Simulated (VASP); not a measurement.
Ca2Ag2O, 10 atoms in the cell. It takes space group Fd-3m (No. 227, cubic). The conventional cell has a = 10.101 Å, b = 10.101 Å, c = 10.101 Å, α = 90.00°, β = 90.00°, γ = 90.00°. Within 4.7 Å of Ca (site symmetry -3m) lie 6 Ca at 3.57 Å and 6 Ag at 3.57 Å and 6 O at 4.19 Å. Within 2.9 Å of Ag (site symmetry -3m) lie 2 O at 2.19 Å. Within 2.9 Å of O (site symmetry -43m) lie 4 Ag at 2.19 Å. The cell was generated, and may not be a known phase.

- Program: VASP 6.6.1
- Task: single point
- Functional: PBE
- Potentials or basis: VASP PAW PBE potentials, release 64 (Ca_sv, Ag, O)
- Cutoff: 520 eV
- k mesh: 4 × 4 × 4
- Occupations: gaussian, width 0.1 eV
- Spin: collinear spin
- Starting moments: [0.0, 0.0, 0.0, 0.0, 1.0, 1.0, 1.0, 1.0, 0.0, 0.0] μB
- Dipole correction: no
- Further INCAR settings: ALGO = Normal; EDIFF = 1e-06; NBANDS = 63

Potentials or basis: VASP PAW PBE potentials, release 64 (Ca_sv, Ag, O).

The run is started by

```console
$ cat potpaw_PBE.64/Ca_sv/POTCAR potpaw_PBE.64/Ag/POTCAR potpaw_PBE.64/O/POTCAR > POTCAR
$ mpirun -np 1 vasp_std > vasp.out
```

Hardware: 1 thread of Intel Xeon 8481C (shared host).

Task: How long does it take, and how much memory?

Result: It took 8.7 min on 1 thread of Intel Xeon 8481C, on a shared host, peak memory 0.61 GiB. Counts: scf iterations 16, k points 8.
